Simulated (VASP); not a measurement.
A run of VASP 6.6.1 is set up as follows.

File INCAR:

```
SYSTEM = DyY2O
  PREC = Accurate
  ENCUT = 600
  EDIFF = 1E-6
  ISMEAR = 0
  SIGMA = 0.1
  LREAL = .False.
  LASPH = .True.
  NELM = 200
  ALGO = Normal
  ISIF = 2
  LWAVE = .False.
  LCHARG = .False.
  GGA = PE
  NBANDS = 26
  GGA_COMPAT = .False.
  LMAXMIX = 6
```

Contents of KPOINTS:

```
regular mesh
0
Gamma
  8 8 10
  0 0 0
```

Contents of POSCAR:

```
DyY2O
1.0
    5.7406805868     -2.3858904923     -0.0709910760
    5.7406805868      2.3858904923     -0.0709910760
   -1.0746402586      0.0000000000      3.4224173577
Y Dy O
2 1 1
Direct
    0.3470287156      0.3470287156      0.3472918916
    0.6529712844      0.6529712844      0.6527081084
    0.0000000000      0.0000000000      0.0000000000
    0.5000000000      0.5000000000      0.0000000000
```

Potentials or basis: VASP PAW PBE potentials, release 64 (Y_sv, Dy_3, O), 4f in core.

The run is started by

```console
$ cat potpaw_PBE.64/Y_sv/POTCAR potpaw_PBE.64/Dy_3/POTCAR potpaw_PBE.64/O/POTCAR > POTCAR
$ mpirun -np 1 vasp_std > vasp.out
```

**Question.** Estimate the band gap on the k mesh.

**Answer.** Zero (an odd number of electrons rules out a gap without spin polarisation).

**Question.** What does it give for the largest force?

**Answer.** 0.018 eV/Å.

**Question.** Estimate the pressure.

**Answer.** 0.1 GPa.

Stress tensor (GPa, compression positive):
```
 0.01  0.00 -0.04
 0.00  0.28  0.00
-0.04  0.00  0.06
```

Caveat: spin-orbit coupling is left out, which moves the levels of the heavy elements; the 4f electrons are frozen in the core, so they carry no moment and show no levels; an odd number of electrons without spin polarisation forces a metal; a magnetic or distorted state may lie lower; the run has no spin polarisation. With open d or f shells a metallic result of PBE can be an artefact of self-interaction; +U or a hybrid may open a gap.

Timing: the PBE single point behind this (4 atoms in its input) needed 8.3 min on one MPI rank of Intel Xeon 6975P-C (Granite Rapids). The host was shared, so the time is rough.
